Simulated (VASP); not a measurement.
A run of VASP 6.6.1:

File INCAR:

```
PREC = Accurate
ENCUT = 520
EDIFF = 1E-6
ISMEAR = 0
SIGMA = 0.03
LREAL = F
LASPH = T
NELM = 120
ALGO = Normal
ISIF = 2
LWAVE = F
LCHARG = T
LDIPOL = T
IDIPOL = 3
DIPOL = 0.5 0.5 0.500
GGA = PS
LELF = T
LVHAR = T
LVACPOTAV = T
NBANDS = 87
GGA_COMPAT = F
NELMDL = -8
```

Contents of KPOINTS:

```
regular mesh
0
Gamma
  5 5 1
```

The input POSCAR:

```
Ca3Ti4O11
1.0
    3.8414457590      0.0000000000      0.0000000000
    0.0000000000      3.8414457590      0.0000000000
    0.0000000000      0.0000000000     25.5243372770
Ti O Ca
4 11 3
Direct
    0.5000000000      0.5000000000      0.2783930382
    0.5000000000      0.5000000000      0.4258022917
    0.5000000000      0.5000000000      0.5741979171
    0.5000000000      0.5000000000      0.7216072076
    0.0000000000      0.5000000000      0.2754650407
    0.5000000000      0.0000000000      0.2754650407
    0.5000000000      0.5000000000      0.3487474869
    0.0000000000      0.5000000000      0.4252220504
    0.5000000000      0.0000000000      0.4252220504
    0.5000000000      0.5000000000      0.5000003298
    0.0000000000      0.5000000000      0.5747772820
    0.5000000000      0.0000000000      0.5747772820
    0.5000000000      0.5000000000      0.6512534568
    0.0000000000      0.5000000000      0.7245339635
    0.5000000000      0.0000000000      0.7245339635
    0.0000000000      0.0000000000      0.3403485460
    0.0000000000      0.0000000000      0.5000014858
    0.0000000000      0.0000000000      0.6596515670
```

Potentials or basis: VASP PAW PBE potentials, release 64 (Ti_sv, O, Ca_sv).

Command:

```console
$ cat potpaw_PBE.64/Ti_sv/POTCAR potpaw_PBE.64/O/POTCAR potpaw_PBE.64/Ca_sv/POTCAR > POTCAR
$ mpirun -np 1 vasp_std > vasp.out
```

Hardware: 1 thread of Intel Xeon 8259CL, with other jobs on the host.

**Question.** How long does it take, and how much memory?

**Answer.** Run time: 20 min on 1 thread of Intel Xeon 8259CL, on a shared host, peak memory 0.52 GiB. Counts: scf iterations 30, k points 6.
